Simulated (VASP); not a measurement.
# HfGe (Pm-3m) in VASP: further runs

HfGe is run at these levels: PBE; tasks: single point.

Program: VASP 6.6.1. These are calculated values, not measurements. Logs are shortened: lines on timing, memory, paths and dates and some standing lists are left out, and cuts for length are marked.

### Step 1. The cell of the first run

It takes space group Pm-3m (No. 221, cubic). Conventional cell: a = 3.620 Å, b = 3.620 Å, c = 3.620 Å, α = 90.00°, β = 90.00°, γ = 90.00°. Hf (site symmetry m-3m) has 8 Ge at 3.13 Å and 6 Hf at 3.62 Å within 4.1 Å. Ge (site symmetry m-3m) has 8 Hf at 3.13 Å and 6 Ge at 3.62 Å within 4.1 Å.

### Step 2. Single point, PBE (23.71 Å³/atom)

The input, INCAR:

```
SYSTEM = HfGe
PREC = Accurate
ENCUT = 500
EDIFF = 1E-6
ISMEAR = -1
SIGMA = 0.05
LREAL = .FALSE.
LASPH = .TRUE.
NELM = 120
ALGO = Normal
ISIF = 2
LWAVE = .FALSE.
LCHARG = .FALSE.
GGA = PE
NBANDS = 19
GGA_COMPAT = .FALSE.
```

The input, KPOINTS:

```
regular mesh
0
G
  7 7 7
  0 0 0
```

The input, POSCAR:

```
HfGe
1.0
    3.6195830458      0.0000000000      0.0000000000
    0.0000000000      3.6195830458      0.0000000000
    0.0000000000      0.0000000000      3.6195830458
Hf Ge
1 1
Direct
    0.0000000000      0.0000000000      0.0000000000
    0.5000000000      0.5000000000      0.5000000000
```

Potentials or basis: VASP PAW PBE potentials, release 64 (Hf_pv, Ge_d).

Started as:

```
$ cat potpaw_PBE.64/Hf_pv/POTCAR potpaw_PBE.64/Ge_d/POTCAR > POTCAR
$ mpirun -np 1 vasp_std > vasp.out
```

OUTCAR:

```text
SYSTEM = HfGe
   PREC = Accurate
   ENCUT = 500
   EDIFF = 1E-6
   ISMEAR = -1
   LREAL = .FALSE.
   LASPH = .TRUE.
   NELM = 120
   ISIF = 2
   GGA = PE

 ion  position               nearest neighbor table
   1  0.000  0.000  0.000-   2 3.13   2 3.13   2 3.13   2 3.13   2 3.13   2 3.13   2 3.13   2 3.13

   2  0.500  0.500  0.500-   1 3.13   1 3.13   1 3.13   1 3.13   1 3.13   1 3.13   1 3.13   1 3.13

  LATTYP: Found a simple cubic cell.
 ALAT       =     3.6195830458

  Lattice vectors:

 A1 = (   3.6195830458,   0.0000000000,   0.0000000000)
 A2 = (   0.0000000000,   3.6195830458,   0.0000000000)
 A3 = (   0.0000000000,   0.0000000000,   3.6195830458)

Analysis of symmetry for initial positions (statically):
=====================================================================
 Subroutine PRICEL returns:
 Original cell was already a primitive cell.

 Routine SETGRP: Setting up the symmetry group for a
 simple cubic supercell.

 Subroutine GETGRP returns: Found 48 space group operations
 (whereof 48 operations were pure point group operations)
 out of a pool of 48 trial point group operations.

The static configuration has the point symmetry O_h .

Analysis of symmetry for dynamics (positions and initial velocities):
=====================================================================
 Subroutine PRICEL returns:
 Original cell was already a primitive cell.

 Routine SETGRP: Setting up the symmetry group for a
 simple cubic supercell.

 Subroutine GETGRP returns: Found 48 space group operations
 (whereof 48 operations were pure point group operations)
 out of a pool of 48 trial point group operations.

The dynamic configuration has the point symmetry O_h .

 Subroutine INISYM returns: Found 48 space group operations
 (whereof 48 operations are pure point group operations),
 and found     1 'primitive' translations

----------------------------------------------------------------------------------------

                                     Primitive cell

  volume of cell :      47.4215

  direct lattice vectors                    reciprocal lattice vectors
     3.619583046  0.000000000  0.000000000     0.276274915  0.000000000  0.000000000
     0.000000000  3.619583046  0.000000000     0.000000000  0.276274915  0.000000000
     0.000000000  0.000000000  3.619583046     0.000000000  0.000000000  0.276274915

  length of vectors
     3.619583046  3.619583046  3.619583046     0.276274915  0.276274915  0.276274915

  position of ions in fractional coordinates (direct lattice)
     0.000000000  0.000000000  0.000000000
     0.500000000  0.500000000  0.500000000

  ion indices of the primitive-cell ions
   primitive index   ion index
                 1           1
                 2           2

----------------------------------------------------------------------------------------

 KPOINTS: regular mesh

Automatic generation of k-mesh.
 Grid dimensions read from file:
 generate k-points for:    7    7    7

 Generating k-lattice:

  Cartesian coordinates                     Fractional coordinates (reciprocal lattice)
     0.039467845  0.000000000  0.000000000     0.142857143  0.000000000  0.000000000
     0.000000000  0.039467845  0.000000000     0.000000000  0.142857143  0.000000000
     0.000000000  0.000000000  0.039467845     0.000000000  0.000000000  0.142857143

  Length of vectors
     0.039467845  0.039467845  0.039467845

  Shift w.r.t. Gamma in fractional coordinates (k-lattice)
     0.000000000  0.000000000  0.000000000

 Subroutine IBZKPT returns following result:
 ===========================================

 Found     20 irreducible k-points:

 Following reciprocal coordinates:
            Coordinates               Weight
  0.000000  0.000000  0.000000      1.000000
  0.142857  0.000000  0.000000      6.000000
  0.285714  0.000000  0.000000      6.000000
  0.428571  0.000000  0.000000      6.000000
  0.142857  0.142857  0.000000     12.000000
  0.285714  0.142857  0.000000     24.000000
[... 12 lines left out ...]
  0.428571  0.428571  0.285714     24.000000
  0.428571  0.428571  0.428571      8.000000
   k-points           NKPTS =     20   k-points in BZ     NKDIM =     20   number of bands    NBANDS=     19
   number of dos      NEDOS =    301   number of ions     NIONS =      2
   total plane-waves  NPLWV =  21952
   dimension x,y,z NGX =    28 NGY =   28 NGZ =   28
   dimension x,y,z NGXF=    56 NGYF=   56 NGZF=   56
   ions per type =               1   1
   NGX,Y,Z   is equivalent  to a cutoff of  12.86, 12.86, 12.86 a.u.
   NGXF,Y,Z  is equivalent  to a cutoff of  25.72, 25.72, 25.72 a.u.
 SYSTEM =  HfGe
   PREC   = accura    normal or accurate (medium, high low for compatibility)
   ISTART =      0    job   : 0-new  1-cont  2-samecut
   ICHARG =      2    charge: 1-file 2-atom 10-const
   ISPIN  =      1    spin polarized calculation?
   LNONCOLLINEAR =      F non collinear calculations
   LSORBIT =      F    spin-orbit coupling
   LASPH  =      T    aspherical Exc in radial PAW
   ENCUT  =  500.0 eV  36.75 Ry    6.06 a.u.   6.60  6.60  6.60*2*pi/ulx,y,z
   NELM   =    120;   NELMIN=  2; NELMDL= -5     # of ELM steps
   EDIFF  = 0.1E-05   stopping-criterion for ELM
   LREAL  =      F    real-space projection
   EDIFFG = 0.1E-04   stopping-criterion for IOM
   NSW    =      0    number of steps for IOM
   IBRION =     -1    ionic relax: 0-MD 1-quasi-New 2-CG
   NFREE  =      0    steps in history (QN), initial steepest desc. (CG)
   ISIF   =      2    stress and relaxation
   ISYM   =      2    0-nonsym 1-usesym 2-fastsym
   POTIM  = 0.5000    time-step for ionic-motion
   TEBEG  =    0.0;   TEEND  =   0.0 temperature during run
   PSTRESS=    0.0 pullay stress
   NELECT =      24.0000    total number of electrons
   NUPDOWN=      -1.0000    fix difference up-down
   EMIN   =  10.00;   EMAX   =-10.00  energy-range for DOS
   EFERMI =   0.00;   METHOD = LEGACY
   ISMEAR =    -1;   SIGMA  =   0.05  broadening in eV -4-tet -1-fermi 0-gaus
   EFERMI_NEDOS =   21; number of points for ismear=-14 and -15
   IALGO  =     38    algorithm
   IMIX   =      4    mixing-type and parameters
     AMIX     =   0.40;   BMIX     =  1.00
     AMIX_MAG =   1.60;   BMIX_MAG =  1.00
  volume/ion in A,a.u.               =      23.71       160.01
  Fermi-wavevector in a.u.,A,eV,Ry     =   1.304628  2.465389 23.157854  1.702054
  Thomas-Fermi vector in A             =   2.435551
   LORBIT       =      0    0 simple, 1 ext, 2 COOP (PROOUT), +10 PAW based schemes
   GGA     = PE    functional components
   LHFCALC =     F    Hartree Fock is set to
   AEXX    =    0.0000 exact exchange contribution
   IVDW    =     0    specifies the selected vdW correction
   LEPSILON=     F    determine dielectric tensor
   LRPA    =     F    only Hartree local field effects (RPA)
 non-spin polarized calculation
  energy-cutoff  :      500.00
  volume of cell :       47.42
 maximum number of plane-waves:      1225
 NGX is ok and might be reduce to    28
   NGX = 13   NGY = 13   NGZ = 13

 number of electron      24.0000016 magnetization

 Free energy of the ion-electron system (eV)
  ---------------------------------------------------
  ext. energy  EPLUGINS =         0.00000000
  ---------------------------------------------------
  free energy    TOTEN  =       -14.36969218 eV

  energy without entropy =      -14.34713962  energy(sigma->0) =      -14.35841590

 E-fermi :   4.6567     XC(G=0): -10.6457

 val. band max:        4.6549045749   @ k =   0.2857   0.1429   0.0000
 cond. band min:       4.7764620125   @ k =   0.2857   0.2857   0.0000
 fundamental gap:      0.1215574376
 Fermi energy:         4.6567252465

 k-point     1 :       0.0000    0.0000    0.0000
  band No.  band energies     occupation
      1     -26.8145      2.00000
      2     -26.8145      2.00000
      3     -26.8145      2.00000
      4     -19.5070      2.00000
      5     -19.5070      2.00000
      6     -19.5035      2.00000
[... 11 lines left out ...]
     18       7.3492      0.00000
     19      14.5635      0.00000

 k-point     2 :       0.1429    0.0000    0.0000
  band No.  band energies     occupation
      1     -26.8348      2.00000
      2     -26.8129      2.00000
      3     -26.8129      2.00000
      4     -19.5069      2.00000
      5     -19.5041      2.00000
      6     -19.5040      2.00000
[... 11 lines left out ...]
     18       8.8340      0.00000
     19      13.5865      0.00000

 k-point     3 :       0.2857    0.0000    0.0000
  band No.  band energies     occupation
      1     -26.8800      2.00000
      2     -26.8093      2.00000
      3     -26.8093      2.00000
      4     -19.5065      2.00000
      5     -19.5050      2.00000
      6     -19.5050      2.00000
[... 11 lines left out ...]
     18      10.2188      0.00000
     19      12.0921      0.00000

 k-point     4 :       0.4286    0.0000    0.0000
  band No.  band energies     occupation
      1     -26.9160      2.00000
      2     -26.8064      2.00000
      3     -26.8064      2.00000
      4     -19.5062      2.00000
      5     -19.5059      2.00000
      6     -19.5059      2.00000
[... 11 lines left out ...]
     18      10.7679      0.00000
     19      11.1406      0.00000

 k-point     5 :       0.1429    0.1429    0.0000
  band No.  band energies     occupation
      1     -26.8338      2.00000
      2     -26.8322      2.00000
      3     -26.8113      2.00000
      4     -19.5053      2.00000
      5     -19.5047      2.00000
      6     -19.5044      2.00000
[... 11 lines left out ...]
     18      10.3931      0.00000
     19      13.7228      0.00000

 k-point     6 :       0.2857    0.1429    0.0000
  band No.  band energies     occupation
      1     -26.8779      2.00000
      2     -26.8290      2.00000
      3     -26.8076      2.00000
      4     -19.5061      2.00000
      5     -19.5054      2.00000
      6     -19.5045      2.00000
[... 11 lines left out ...]
     18      11.5401      0.00000
     19      12.9367      0.00000

 k-point     7 :       0.4286    0.1429    0.0000
  band No.  band energies     occupation
      1     -26.9135      2.00000
      2     -26.8258      2.00000
      3     -26.8047      2.00000
      4     -19.5073      2.00000
      5     -19.5062      2.00000
      6     -19.5042      2.00000
[... 11 lines left out ...]
     18      10.8045      0.00000
     19      11.5995      0.00000

 k-point     8 :       0.2857    0.2857    0.0000
  band No.  band energies     occupation
      1     -26.8743      2.00000
      2     -26.8718      2.00000
      3     -26.8038      2.00000
      4     -19.5086      2.00000
      5     -19.5062      2.00000
      6     -19.5050      2.00000
[... 168 lines left out ...]
 k-point    16 :       0.4286    0.4286    0.1429
  band No.  band energies     occupation
      1     -26.9018      2.00000
      2     -26.9014      2.00000
      3     -26.8167      2.00000
      4     -19.5124      2.00000
      5     -19.5080      2.00000
      6     -19.5078      2.00000
[... 11 lines left out ...]
     18       9.8615      0.00000
     19      13.1601      0.00000

 k-point    17 :       0.2857    0.2857    0.2857
  band No.  band energies     occupation
      1     -26.8680      2.00000
      2     -26.8658      2.00000
      3     -26.8658      2.00000
      4     -19.5093      2.00000
      5     -19.5074      2.00000
      6     -19.5074      2.00000
[... 11 lines left out ...]
     18       9.9568      0.00000
     19      13.4670      0.00000

 k-point    18 :       0.4286    0.2857    0.2857
  band No.  band energies     occupation
      1     -26.9010      2.00000
      2     -26.8634      2.00000
      3     -26.8624      2.00000
      4     -19.5107      2.00000
      5     -19.5080      2.00000
      6     -19.5077      2.00000
[... 11 lines left out ...]
     18      10.5410      0.00000
     19      11.9428      0.00000

 k-point    19 :       0.4286    0.4286    0.2857
  band No.  band energies     occupation
      1     -26.8972      2.00000
      2     -26.8969      2.00000
      3     -26.8594      2.00000
      4     -19.5110      2.00000
      5     -19.5086      2.00000
      6     -19.5085      2.00000
[... 11 lines left out ...]
     18      10.8662      0.00000
     19      11.7456      0.00000

 k-point    20 :       0.4286    0.4286    0.4286
  band No.  band energies     occupation
      1     -26.8936      2.00000
      2     -26.8934      2.00000
      3     -26.8934      2.00000
      4     -19.5099      2.00000
      5     -19.5091      2.00000
      6     -19.5091      2.00000
[... 11 lines left out ...]
     18      10.4114      0.00000
     19      11.3782      0.00000

------------------------ aborting loop because EDIFF is reached ----------------------------------------

  FORCE on cell =-STRESS in cart. coord.  units (eV):
  Direction    XX          YY          ZZ          XY          YZ          ZX
  --------------------------------------------------------------------------------------
  -------------------------------------------------------------------------------------
  Total       -4.9760848     -4.9760848     -4.9760848      0.0000000      0.0000000      0.0000000
  in kB     -168.1212921   -168.1212921   -168.1212921      0.0000000      0.0000000      0.0000000
  external PRESSURE =    -168.1212921 kB  Pullay stress =       0.0000000 kB

 VOLUME and BASIS-vectors are now :
 -----------------------------------------------------------------------------
  energy-cutoff  :      500.00
  volume of cell :       47.42
      direct lattice vectors                 reciprocal lattice vectors
     3.619583046  0.000000000  0.000000000     0.276274915  0.000000000  0.000000000
     0.000000000  3.619583046  0.000000000     0.000000000  0.276274915  0.000000000
     0.000000000  0.000000000  3.619583046     0.000000000  0.000000000  0.276274915

 POSITION                                       TOTAL-FORCE (eV/Angst)
 -----------------------------------------------------------------------------------
      0.00000      0.00000      0.00000         0.000000      0.000000      0.000000
      1.80979      1.80979      1.80979         0.000000      0.000000      0.000000
 -----------------------------------------------------------------------------------
    total drift:                                0.000000      0.000000      0.000000

  FREE ENERGIE OF THE ION-ELECTRON SYSTEM (eV)
  ---------------------------------------------------
  free  energy   TOTEN  =       -14.3696921765 eV

  energy  without entropy=      -14.3471396186  energy(sigma->0) =      -14.35841590
```

Run time: 15 s. Hardware: 1 thread of Intel Xeon 8481C, shared host; peak memory 0.16 GiB.

What came out:

```
Free energy            : -14.3697 eV
Pressure               : -16.8 GPa
Band gap on the k mesh : zero (bands 12 and 13 overlap by 1.69 eV)
```

Levels at points of the mesh, in eV from the Fermi level:
| k point | band 9 | band 10 | band 11 | band 12 | band 13 | band 14 | band 15 | band 16 |
| --- | --- | --- | --- | --- | --- | --- | --- | --- |
| (0.00, 0.00, 0.00) | -10.19 | -1.01 | -1.01 | 1.42 | 1.42 | 1.42 | 2.57 | 2.69 |

Caveat: the cell stands under tension; spin-orbit coupling is left out, which moves the levels of the heavy elements.

### Step 3. Single point, PBE (21.85 Å³/atom)

This run uses another cell than the first one, of 21.85 Å³/atom.

The input, INCAR:

```
PREC = Accurate
ENCUT = 500
EDIFF = 1E-6
ISMEAR = -1
SIGMA = 0.05
LREAL = False
LASPH = True
NELM = 120
ALGO = Normal
ISIF = 2
LWAVE = False
LCHARG = False
GGA = PE
NBANDS = 19
GGA_COMPAT = False
```

The input, KPOINTS:

```
Automatic mesh
0
Gamma
  7 7 7
```

The input, POSCAR:

```
HfGe
1.0
    3.5223656662      0.0000000000      0.0000000000
    0.0000000000      3.5223656662      0.0000000000
    0.0000000000      0.0000000000      3.5223656662
Hf Ge
1 1
Direct
    0.0000000000      0.0000000000      0.0000000000
    0.5000000000      0.5000000000      0.5000000000
```

Potentials or basis: VASP PAW PBE potentials, release 64 (Hf_pv, Ge_d).

Started as:

```
$ cat potpaw_PBE.64/Hf_pv/POTCAR potpaw_PBE.64/Ge_d/POTCAR > POTCAR
$ mpirun -np 1 vasp_std > vasp.out
```

Run time: 11 s. Hardware: 1 thread of Intel Xeon 8481C, shared host; peak memory 0.16 GiB.

The run converged. Its results:

```
Free energy            : -14.7189 eV
Pressure               : -13.1 GPa
Band gap on the k mesh : zero (bands 12 and 13 overlap by 1.87 eV)
```

Levels at points of the mesh, in eV from the Fermi level:
```tsv
k point	band 8	band 9	band 10	band 11	band 12	band 13	band 14	band 15	band 16	band 17
(0.00, 0.00, 0.00)	-24.14	-10.62	-1.16	-1.16	1.57	1.57	1.57	3.00	3.00	3.00
```

Caveat: the cell stands under tension; spin-orbit coupling is left out, which moves the levels of the heavy elements.

### Step 4. Single point, PBE (23.25 Å³/atom)

This run uses another cell than the first one, of 23.25 Å³/atom.

The input, INCAR:

```
SYSTEM = HfGe
  PREC = Accurate
  ENCUT = 500
  EDIFF = 1E-6
  ISMEAR = -1
  SIGMA = 0.05
  LREAL = .FALSE.
  LASPH = .TRUE.
  NELM = 120
  ALGO = Normal
  ISIF = 2
  LWAVE = .FALSE.
  LCHARG = .TRUE.
  GGA = PE
  LELF = .TRUE.
  LVHAR = .TRUE.
  NBANDS = 19
  GGA_COMPAT = .FALSE.
```

The input, KPOINTS:

```
regular mesh
0
G
  7 7 7
  0 0 0
```

The input, POSCAR:

```
HfGe
1.0
    3.5957693100      0.0000000000      0.0000000000
    0.0000000000      3.5957693100      0.0000000000
    0.0000000000      0.0000000000      3.5957693100
Hf Ge
1 1
Direct
    0.0000000000      0.0000000000      0.0000000000
    0.5000000000      0.5000000000      0.5000000000
```

Started as:

```
$ cat potpaw_PBE.64/Hf_pv/POTCAR potpaw_PBE.64/Ge_d/POTCAR > POTCAR
$ mpirun -np 1 vasp_std > vasp.out
```

Run time: 11 s. Hardware: 1 thread of Intel Xeon 8481C, shared host; peak memory 0.16 GiB.

The run converged. Its results:

| Item | Value |
| --- | --- |
| Free energy | -14.4647 eV |
| Pressure | -16.1 GPa |
| Band gap on the k mesh | zero (bands 12 and 13 overlap by 1.73 eV) |

Levels at points of the mesh, in eV from the Fermi level:
| k point | band 8 | band 9 | band 10 | band 11 | band 12 | band 13 | band 14 | band 15 | band 16 | band 17 |
| --- | --- | --- | --- | --- | --- | --- | --- | --- | --- | --- |
| (0.00, 0.00, 0.00) | -24.15 | -10.29 | -1.04 | -1.04 | 1.45 | 1.45 | 1.45 | 2.76 | 2.76 | 2.76 |

Caveat: the cell stands under tension; spin-orbit coupling is left out, which moves the levels of the heavy elements.

### Step 5. Summary

| cell | gap on the mesh (eV) | pressure (GPa) |
| --- | --- | --- |
| a = 3.620 Å, 2 atoms | none | -16.8 |
| a = 3.522 Å, 2 atoms | none | -13.1 |
| a = 3.596 Å, 2 atoms | none | -16.1 |

Alike in all rows: task single point; level PBE; potentials or basis VASP PAW PBE potentials, release 64 (Hf_pv, Ge_d); no spin polarisation; k mesh 7 × 7 × 7; cutoff (eV) 500; smearing fermi-dirac 0.05 eV.

Caveats: the cell stands under tension; spin-orbit coupling is left out, which moves the levels of the heavy elements.

Total energies depend on the potentials used, so only differences within one code and one set of settings carry meaning.

The gap in the log of VASP goes by the Fermi energy; the results here count the filled bands.